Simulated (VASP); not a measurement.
**GaAs: single point with HSE06**

The system is GaAs.

```xyz
2
Lattice="0.0000 2.8331 2.8331 2.7798 0.0000 2.8331 2.7798 2.8331 0.0000" Properties=species:S:1:pos:R:3 pbc="T T T"
Ga    0.0000    0.0000    0.0000
As    1.3899    1.4165    1.4165
```

This cell differs from its parent crystal: uniaxial x strain -1.9%.

| Property | Result |
| --- | --- |
| Program | VASP 6.6.1 |
| Task | single point |
| Functional | HSE06 |
| Potentials or basis | VASP PAW PBE potentials, release 64 (Ga_d, As) |
| Cutoff | 520 eV |
| k mesh | 6 × 6 × 6 |
| Occupations | gaussian, width 0.01 eV |
| Spin | no spin polarisation |

```yaml
Pressure: 1.9 GPa
Band_gap_on_the_k_mesh: 1.44 eV
```

Stress tensor (GPa, compression positive):
```
2.79 0.00 0.00
0.00 1.53 0.00
0.00 0.00 1.53
```

Levels at points of the mesh, in eV from the valence-band top:
```tsv
k point	band 5	band 6	band 7	band 8	band 9	band 10	band 11	band 12	band 13	band 14
(0.00, 0.00, 0.00)	-17.38	-14.13	-0.11	-0.11	0.00	1.44	4.44	4.49	4.49	8.55
(0.50, 0.00, 0.00)	-17.37	-12.17	-7.35	-1.41	-1.24	1.73	5.32	5.47	8.59	11.59
(0.50, 0.50, 0.00)	-17.37	-11.36	-7.55	-2.98	-2.97	2.02	2.32	11.45	11.59	12.23
(0.00, 0.50, 0.50)	-17.36	-11.28	-7.43	-3.11	-3.11	1.89	2.13	11.54	11.54	12.38
```

It took 2.9 h on 1 thread of Oxide Virtual Turin-like Processor, on a shared host, peak memory 0.28 GiB.

Caveat: the cell differs from its parent crystal (uniaxial x strain -1.9%); the PAW data sets were made with another functional, which shifts forces and pressure a little. A k mesh can miss the band edges.
